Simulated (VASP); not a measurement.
# BaSi3 (Pm-3n) in VASP: single point with PBE

Aim: the single point of BaSi3 with PBE.

Everything below comes from runs of VASP 6.6.1. Logs are shortened: lines on timing, memory, paths and dates and some standing lists are left out, and cuts for length are marked.

## Step 1: The cell of the first run

It takes space group Pm-3n (No. 223, cubic). The conventional cell has a = 5.717 Å, b = 5.717 Å, c = 5.717 Å, α = 90.00°, β = 90.00°, γ = 90.00°. Ba (site symmetry m-3) has 12 Si at 3.20 Å within 4.2 Å. Within 3.8 Å of Si (site symmetry -4m2) lie 10 Si at 2.86 to 3.50 Å and 4 Ba at 3.20 Å.

## Step 2: Single point, PBE

File INCAR:

```
SYSTEM = BaSi3
PREC = Accurate
ENCUT = 500
EDIFF = 1E-6
ISMEAR = 0
SIGMA = 0.1
LREAL = .False.
LASPH = .True.
NELM = 120
ALGO = Normal
ISIF = 2
LWAVE = .False.
LCHARG = .False.
GGA = PE
NBANDS = 32
GGA_COMPAT = .False.
```

File KPOINTS:

```
regular mesh
0
Gamma
  4 4 4
  0 0 0
```

File POSCAR:

```
BaSi3
1.0
    5.7173269299      0.0000000000      0.0000000000
    0.0000000000      5.7173269299      0.0000000000
    0.0000000000      0.0000000000      5.7173269299
Ba Si
2 6
Direct
    0.0000000000      0.0000000000      0.0000000000
    0.5000000000      0.5000000000      0.5000000000
    0.0000000000      0.5000000000      0.2500000000
    0.0000000000      0.5000000000      0.7500000000
    0.2500000000      0.0000000000      0.5000000000
    0.7500000000      0.0000000000      0.5000000000
    0.5000000000      0.7500000000      0.0000000000
    0.5000000000      0.2500000000      0.0000000000
```

Potentials or basis: VASP PAW PBE potentials, release 64 (Ba_sv, Si).

On the command line:

```bash
$ cat potpaw_PBE.64/Ba_sv/POTCAR potpaw_PBE.64/Si/POTCAR > POTCAR
$ mpirun -np 1 vasp_std > vasp.out
```

OUTCAR:

```text
SYSTEM = BaSi3
   PREC = Accurate
   ENCUT = 500
   EDIFF = 1E-6
   ISMEAR = 0
   LREAL = .False.
   LASPH = .True.
   NELM = 120
   ISIF = 2
   GGA = PE

 ion  position               nearest neighbor table
   1  0.000  0.000  0.000-   3 3.20   4 3.20   5 3.20   6 3.20   7 3.20   8 3.20   5 3.20   6 3.20
                             3 3.20   4 3.20   7 3.20   8 3.20
   2  0.500  0.500  0.500-   3 3.20   4 3.20   5 3.20   6 3.20   7 3.20   8 3.20   7 3.20   8 3.20
                             5 3.20   6 3.20   3 3.20   4 3.20
   3  0.000  0.500  0.250-   4 2.86   4 2.86   1 3.20   2 3.20   1 3.20   2 3.20
   4  0.000  0.500  0.750-   3 2.86   3 2.86   1 3.20   2 3.20   1 3.20   2 3.20
   5  0.250  0.000  0.500-   6 2.86   6 2.86   1 3.20   1 3.20   2 3.20   2 3.20
   6  0.750  0.000  0.500-   5 2.86   5 2.86   1 3.20   1 3.20   2 3.20   2 3.20
   7  0.500  0.750  0.000-   8 2.86   8 2.86   1 3.20   2 3.20   2 3.20   1 3.20
   8  0.500  0.250  0.000-   7 2.86   7 2.86   1 3.20   2 3.20   2 3.20   1 3.20

  LATTYP: Found a simple cubic cell.
 ALAT       =     5.7173269299

  Lattice vectors:

 A1 = (   5.7173269299,   0.0000000000,   0.0000000000)
 A2 = (   0.0000000000,   5.7173269299,   0.0000000000)
 A3 = (   0.0000000000,   0.0000000000,   5.7173269299)

Analysis of symmetry for initial positions (statically):
=====================================================================
 Subroutine PRICEL returns:
 Original cell was already a primitive cell.

 Routine SETGRP: Setting up the symmetry group for a
 simple cubic supercell.

 Subroutine GETGRP returns: Found 48 space group operations
 (whereof 24 operations were pure point group operations)
 out of a pool of 48 trial point group operations.

The static configuration has the point symmetry T_h .
 The point group associated with its full space group is O_h .

Analysis of symmetry for dynamics (positions and initial velocities):
=====================================================================
 Subroutine PRICEL returns:
 Original cell was already a primitive cell.

 Routine SETGRP: Setting up the symmetry group for a
 simple cubic supercell.

 Subroutine GETGRP returns: Found 48 space group operations
 (whereof 24 operations were pure point group operations)
 out of a pool of 48 trial point group operations.

The dynamic configuration has the point symmetry T_h .
 The point group associated with its full space group is O_h .

 Subroutine INISYM returns: Found 48 space group operations
 (whereof 24 operations are pure point group operations),
 and found     1 'primitive' translations

----------------------------------------------------------------------------------------

                                     Primitive cell

  volume of cell :     186.8870

  direct lattice vectors                    reciprocal lattice vectors
     5.717326930  0.000000000  0.000000000     0.174906912  0.000000000  0.000000000
     0.000000000  5.717326930  0.000000000     0.000000000  0.174906912  0.000000000
     0.000000000  0.000000000  5.717326930     0.000000000  0.000000000  0.174906912

  length of vectors
     5.717326930  5.717326930  5.717326930     0.174906912  0.174906912  0.174906912

  position of ions in fractional coordinates (direct lattice)
     0.000000000  0.000000000  0.000000000
     0.500000000  0.500000000  0.500000000
     0.000000000  0.500000000  0.250000000
     0.000000000  0.500000000  0.750000000
     0.250000000  0.000000000  0.500000000
     0.750000000  0.000000000  0.500000000
     0.500000000  0.750000000  0.000000000
     0.500000000  0.250000000  0.000000000

  ion indices of the primitive-cell ions
   primitive index   ion index
                 1           1
                 2           2
                 3           3
                 4           4
                 5           5
                 6           6
                 7           7
                 8           8

----------------------------------------------------------------------------------------

 KPOINTS: regular mesh

Automatic generation of k-mesh.
 Grid dimensions read from file:
 generate k-points for:    4    4    4

 Generating k-lattice:

  Cartesian coordinates                     Fractional coordinates (reciprocal lattice)
     0.043726728  0.000000000  0.000000000     0.250000000  0.000000000  0.000000000
     0.000000000  0.043726728  0.000000000     0.000000000  0.250000000  0.000000000
     0.000000000  0.000000000  0.043726728     0.000000000  0.000000000  0.250000000

  Length of vectors
     0.043726728  0.043726728  0.043726728

  Shift w.r.t. Gamma in fractional coordinates (k-lattice)
     0.000000000  0.000000000  0.000000000

 Subroutine IBZKPT returns following result:
 ===========================================

 Found     10 irreducible k-points:

 Following reciprocal coordinates:
            Coordinates               Weight
  0.000000  0.000000  0.000000      1.000000
  0.250000  0.000000  0.000000      6.000000
  0.500000  0.000000  0.000000      3.000000
  0.250000  0.250000  0.000000     12.000000
  0.500000  0.250000  0.000000     12.000000
  0.500000  0.500000  0.000000      3.000000
  0.250000  0.250000  0.250000      8.000000
  0.500000  0.250000  0.250000     12.000000
  0.500000  0.500000  0.250000      6.000000
  0.500000  0.500000  0.500000      1.000000
   k-points           NKPTS =     10   k-points in BZ     NKDIM =     10   number of bands    NBANDS=     32
   number of dos      NEDOS =    301   number of ions     NIONS =      8
   total plane-waves  NPLWV =  74088
   dimension x,y,z NGX =    42 NGY =   42 NGZ =   42
   dimension x,y,z NGXF=    84 NGYF=   84 NGZF=   84
   ions per type =               2   6
   NGX,Y,Z   is equivalent  to a cutoff of  12.21, 12.21, 12.21 a.u.
   NGXF,Y,Z  is equivalent  to a cutoff of  24.43, 24.43, 24.43 a.u.
 SYSTEM =  BaSi3
   PREC   = accura    normal or accurate (medium, high low for compatibility)
   ISTART =      0    job   : 0-new  1-cont  2-samecut
   ICHARG =      2    charge: 1-file 2-atom 10-const
   ISPIN  =      1    spin polarized calculation?
   LNONCOLLINEAR =      F non collinear calculations
   LSORBIT =      F    spin-orbit coupling
   LASPH  =      T    aspherical Exc in radial PAW
   ENCUT  =  500.0 eV  36.75 Ry    6.06 a.u.  10.42 10.42 10.42*2*pi/ulx,y,z
   NELM   =    120;   NELMIN=  2; NELMDL= -5     # of ELM steps
   EDIFF  = 0.1E-05   stopping-criterion for ELM
   LREAL  =      F    real-space projection
   EDIFFG = 0.1E-04   stopping-criterion for IOM
   NSW    =      0    number of steps for IOM
   IBRION =     -1    ionic relax: 0-MD 1-quasi-New 2-CG
   NFREE  =      0    steps in history (QN), initial steepest desc. (CG)
   ISIF   =      2    stress and relaxation
   ISYM   =      2    0-nonsym 1-usesym 2-fastsym
   POTIM  = 0.5000    time-step for ionic-motion
   TEBEG  =    0.0;   TEEND  =   0.0 temperature during run
   PSTRESS=    0.0 pullay stress
   NELECT =      44.0000    total number of electrons
   NUPDOWN=      -1.0000    fix difference up-down
   EMIN   =  10.00;   EMAX   =-10.00  energy-range for DOS
   EFERMI =   0.00;   METHOD = LEGACY
   ISMEAR =     0;   SIGMA  =   0.10  broadening in eV -4-tet -1-fermi 0-gaus
   EFERMI_NEDOS =   21; number of points for ismear=-14 and -15
   IALGO  =     38    algorithm
   IMIX   =      4    mixing-type and parameters
     AMIX     =   0.40;   BMIX     =  1.00
     AMIX_MAG =   1.60;   BMIX_MAG =  1.00
  volume/ion in A,a.u.               =      23.36       157.65
  Fermi-wavevector in a.u.,A,eV,Ry     =   1.010879  1.910285 13.903484  1.021877
  Thomas-Fermi vector in A             =   2.143895
   LORBIT       =      0    0 simple, 1 ext, 2 COOP (PROOUT), +10 PAW based schemes
   GGA     = PE    functional components
   LHFCALC =     F    Hartree Fock is set to
   AEXX    =    0.0000 exact exchange contribution
   IVDW    =     0    specifies the selected vdW correction
   LEPSILON=     F    determine dielectric tensor
   LRPA    =     F    only Hartree local field effects (RPA)
 non-spin polarized calculation
 Gauss-broadening in eV      SIGMA  =   0.10
  energy-cutoff  :      500.00
  volume of cell :      186.89
 maximum number of plane-waves:      4780
 NGX is ok and might be reduce to    42

 number of electron      44.0000002 magnetization

 Free energy of the ion-electron system (eV)
  ---------------------------------------------------
  ext. energy  EPLUGINS =         0.00000000
  ---------------------------------------------------
  free energy    TOTEN  =       -31.52452485 eV

  energy without entropy =      -31.50868167  energy(sigma->0) =      -31.51660326

 E-fermi :   5.1905     XC(G=0):  -9.8469

 val. band max:        5.1497507288   @ k =   0.2500   0.2500   0.0000
 cond. band min:       5.2045273421   @ k =   0.5000   0.5000   0.5000
 fundamental gap:      0.0547766133
 Fermi energy:         5.1904691406

 k-point     1 :       0.0000    0.0000    0.0000
  band No.  band energies     occupation
      1     -21.6337      2.00000
      2     -21.6036      2.00000
      3      -7.4020      2.00000
      4      -7.4020      2.00000
      5      -7.4020      2.00000
      6      -7.1114      2.00000
[... 24 lines left out ...]
     31      10.4549      0.00000
     32      10.4549      0.00000

 k-point     2 :       0.2500    0.0000    0.0000
  band No.  band energies     occupation
      1     -21.6284      2.00000
      2     -21.6071      2.00000
      3      -7.4782      2.00000
      4      -7.3543      2.00000
      5      -7.3543      2.00000
      6      -7.3053      2.00000
[... 24 lines left out ...]
     31       9.7198      0.00000
     32      10.6626      0.00000

 k-point     3 :       0.5000    0.0000    0.0000
  band No.  band energies     occupation
      1     -21.6169      2.00000
      2     -21.6169      2.00000
      3      -7.5081      2.00000
      4      -7.5081      2.00000
      5      -7.2520      2.00000
      6      -7.2520      2.00000
[... 24 lines left out ...]
     31       9.3976      0.00000
     32       9.3976      0.00000

 k-point     4 :       0.2500    0.2500    0.0000
  band No.  band energies     occupation
      1     -21.6245      2.00000
      2     -21.6094      2.00000
      3      -7.5769      2.00000
      4      -7.4784      2.00000
      5      -7.3172      2.00000
      6      -7.2877      2.00000
[... 24 lines left out ...]
     31       9.4094      0.00000
     32       9.5898      0.00000

 k-point     5 :       0.5000    0.2500    0.0000
  band No.  band energies     occupation
      1     -21.6161      2.00000
      2     -21.6161      2.00000
      3      -7.6345      2.00000
      4      -7.6328      2.00000
      5      -7.2401      2.00000
      6      -7.2334      2.00000
[... 24 lines left out ...]
     31       8.6844      0.00000
     32       9.2041      0.00000

 k-point     6 :       0.5000    0.5000    0.0000
  band No.  band energies     occupation
      1     -21.6152      2.00000
      2     -21.6152      2.00000
      3      -7.7347      2.00000
      4      -7.7324      2.00000
      5      -7.2281      2.00000
      6      -7.2281      2.00000
[... 24 lines left out ...]
     31       7.9439      0.00000
     32       8.8188      0.00000

 k-point     7 :       0.2500    0.2500    0.2500
  band No.  band energies     occupation
      1     -21.6214      2.00000
      2     -21.6107      2.00000
      3      -7.5468      2.00000
      4      -7.5058      2.00000
      5      -7.5058      2.00000
      6      -7.1882      2.00000
[... 24 lines left out ...]
     31       9.1217      0.00000
     32       9.1217      0.00000

 k-point     8 :       0.5000    0.2500    0.2500
  band No.  band energies     occupation
      1     -21.6152      2.00000
      2     -21.6152      2.00000
      3      -7.6204      2.00000
      4      -7.6204      2.00000
      5      -7.3401      2.00000
      6      -7.3401      2.00000
[... 24 lines left out ...]
     31       8.7559      0.00000
     32       8.7559      0.00000

 k-point     9 :       0.5000    0.5000    0.2500
  band No.  band energies     occupation
      1     -21.6144      2.00000
      2     -21.6144      2.00000
      3      -7.6442      2.00000
      4      -7.6440      2.00000
      5      -7.3336      2.00000
      6      -7.3336      2.00000
[... 24 lines left out ...]
     31       7.6842      0.00000
     32       8.4751      0.00000

 k-point    10 :       0.5000    0.5000    0.5000
  band No.  band energies     occupation
      1     -21.6136      2.00000
      2     -21.6136      2.00000
      3      -7.4305      2.00000
      4      -7.4305      2.00000
      5      -7.4305      2.00000
      6      -7.4305      2.00000
[... 24 lines left out ...]
     31       5.8641      0.00000
     32       5.8641      0.00000

------------------------ aborting loop because EDIFF is reached ----------------------------------------

  FORCE on cell =-STRESS in cart. coord.  units (eV):
  Direction    XX          YY          ZZ          XY          YZ          ZX
  --------------------------------------------------------------------------------------
  -------------------------------------------------------------------------------------
  Total        0.6369392      0.6369392      0.6369392      0.0000000     -0.0000000     -0.0000000
  in kB        5.4604632      5.4604632      5.4604632      0.0000000     -0.0000000     -0.0000000
  external PRESSURE =       5.4604632 kB  Pullay stress =       0.0000000 kB

 VOLUME and BASIS-vectors are now :
 -----------------------------------------------------------------------------
  energy-cutoff  :      500.00
  volume of cell :      186.89
      direct lattice vectors                 reciprocal lattice vectors
     5.717326930  0.000000000  0.000000000     0.174906912  0.000000000  0.000000000
     0.000000000  5.717326930  0.000000000     0.000000000  0.174906912  0.000000000
     0.000000000  0.000000000  5.717326930     0.000000000  0.000000000  0.174906912

 POSITION                                       TOTAL-FORCE (eV/Angst)
 -----------------------------------------------------------------------------------
      0.00000      0.00000      0.00000         0.000000     -0.000000     -0.000000
      2.85866      2.85866      2.85866         0.000000     -0.000000     -0.000000
      0.00000      2.85866      1.42933        -0.000000     -0.000000      0.000000
      0.00000      2.85866      4.28800         0.000000      0.000000     -0.000000
      1.42933      0.00000      2.85866         0.000000      0.000000      0.000000
      4.28800      0.00000      2.85866        -0.000000     -0.000000     -0.000000
      2.85866      4.28800      0.00000        -0.000000     -0.000000      0.000000
      2.85866      1.42933      0.00000         0.000000      0.000000     -0.000000
 -----------------------------------------------------------------------------------
    total drift:                               -0.000000     -0.000000     -0.000000

  FREE ENERGIE OF THE ION-ELECTRON SYSTEM (eV)
  ---------------------------------------------------
  free  energy   TOTEN  =       -31.5245248488 eV

  energy  without entropy=      -31.5086816748  energy(sigma->0) =      -31.51660326
```

Wall time 52 s (1 thread of Intel Xeon (Emerald Rapids), shared host); peak memory 0.27 GiB.

What came out:

* Free energy: -31.5245 eV
* Pressure: 0.5 GPa
* Band gap on the k mesh: zero (bands 22 and 23 overlap by 1.99 eV)

Levels at points of the mesh, in eV from the Fermi level:
```
           k point  band 19  band 20  band 21  band 22  band 23  band 24  band 25  band 26
(0.00, 0.00, 0.00)    -1.94    -1.94    -1.61    -1.61    -1.61     1.08     1.08     1.08
(0.50, 0.00, 0.00)    -0.95    -0.95    -0.66    -0.66     0.73     0.73     1.46     1.46
(0.50, 0.50, 0.00)    -0.70    -0.70    -0.36    -0.36     0.14     0.74     1.31     1.31
(0.50, 0.50, 0.50)     0.01     0.01     0.38     0.38     0.38     0.38     0.38     0.38
```

Caveat: spin-orbit coupling is left out, which moves the levels of the heavy elements.

The gap in the log of VASP goes by the Fermi energy; the results here count the filled bands.